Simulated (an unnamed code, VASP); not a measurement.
## AlGa3N4: VASP beside the unnamed code

Contents of INCAR:

```
ALGO = Normal
EDIFF = 1E-7
ENCUT = 520
ISIF = 2
ISMEAR = 0
LASPH = T
LCHARG = F
LREAL = F
LWAVE = F
NBANDS = 41
NELM = 100
PREC = Accurate
SIGMA = 0.05
```

Contents of KPOINTS:

```
k-points
0
Gamma
  6 6 6
```

Contents of POSCAR:

```
AlGa3N4
1.0
    4.5972258005      0.0000000000      0.0000000000
    0.0000000000      4.5972258005      0.0000000000
    0.0000000000      0.0000000000      4.5972258005
Al Ga N
1 3 4
Direct
    0.0000000000      0.0000000000      0.0000000000
    0.5000000000      0.5000000000      0.0000000000
    0.5000000000      0.0000000000      0.5000000000
    0.0000000000      0.5000000000      0.5000000000
    0.7548078379      0.7548078379      0.2451921621
    0.7548078379      0.2451921621      0.7548078379
    0.2451921621      0.7548078379      0.7548078379
    0.2451921621      0.2451921621      0.2451921621
```

Input for the unnamed code:

```yaml
crystal:
  lattice:
    - [4.5972258005, 0.0, 0.0]
    - [0.0, 4.5972258005, 0.0]
    - [0.0, 0.0, 4.5972258005]
  atoms:
    - { symbol: Al, position: [0.0, 0.0, 0.0] }
    - { symbol: Ga, position: [0.5, 0.5, 0.0] }
    - { symbol: Ga, position: [0.5, 0.0, 0.5] }
    - { symbol: Ga, position: [0.0, 0.5, 0.5] }
    - { symbol: "N", position: [0.7548078379, 0.7548078379, 0.2451921621] }
    - { symbol: "N", position: [0.7548078379, 0.2451921621, 0.7548078379] }
    - { symbol: "N", position: [0.2451921621, 0.7548078379, 0.7548078379] }
    - { symbol: "N", position: [0.2451921621, 0.2451921621, 0.2451921621] }
basis:
  ecutwfc: 520.0
kpoints:
  mp_grid: { grid: [6, 6, 6] }
hamiltonian:
  xc: lda
  pseudopotentials: { kind: paw, paw: { folder: soft_1 } }
scf:
  occupations: { method: gaussian, width: 0.05 }
output:
  forces: true
  stress: true
  eigenvalues: true
```

Alike in both runs: task single point; functional LDA; k mesh 6 × 6 × 6; occupations gaussian, width 0.05 eV; no spin polarisation.

|  | VASP | unnamed code |
| --- | --- | --- |
| version | VASP 6.6.1 | unnamed code |
| potentials or method | VASP PAW LDA potentials, release 64 (Al, Ga_d, N), cutoff 520 eV | scalar-relativistic, plane waves, PAW |
| valence electrons in the cell | 62 | 62 |

VASP gave:

| Property | Result |
| --- | --- |
| gap on the k mesh at the Fermi level (eV) | 1.78 |
| least direct gap on the mesh (eV) | 1.78 |
| pressure (GPa) | -17.5 |
| rms of the force components (eV/Å) | 0.008 |

**Question.** What did the unnamed code give for the same quantities?

**Answer.** gap on the k mesh at the Fermi level (eV): 1.77; least direct gap on the mesh (eV): 1.77; pressure (GPa): -18.2; rms of the force components (eV/Å): 0.002.

LDA's correlation is that of Perdew and Zunger in VASP and of Perdew and Wang (1992) in the unnamed code. Atom by atom the forces differ by 0.010 eV/Å (rms over components).

Run times:

|  | VASP | unnamed code |
| --- | --- | --- |
| wall time | not given | 4.8 s |
| run on | 1 core | 2 threads |
| processor | Intel Xeon 6975P-C (Granite Rapids) | Arm Neoverse V2 |
| launch command | `mpirun -np 1 vasp_std > vasp.out` | `dft run input.yaml --threads 2 --pin off --max-ram 4096MiB --backend cpu --events-out ev --progress --plain --runs-dir out` |

Each time is that of a single run on a shared host, so it is rough. A time includes anything else that the run computed. The unnamed code was a development build. These times show the scale of the cost.
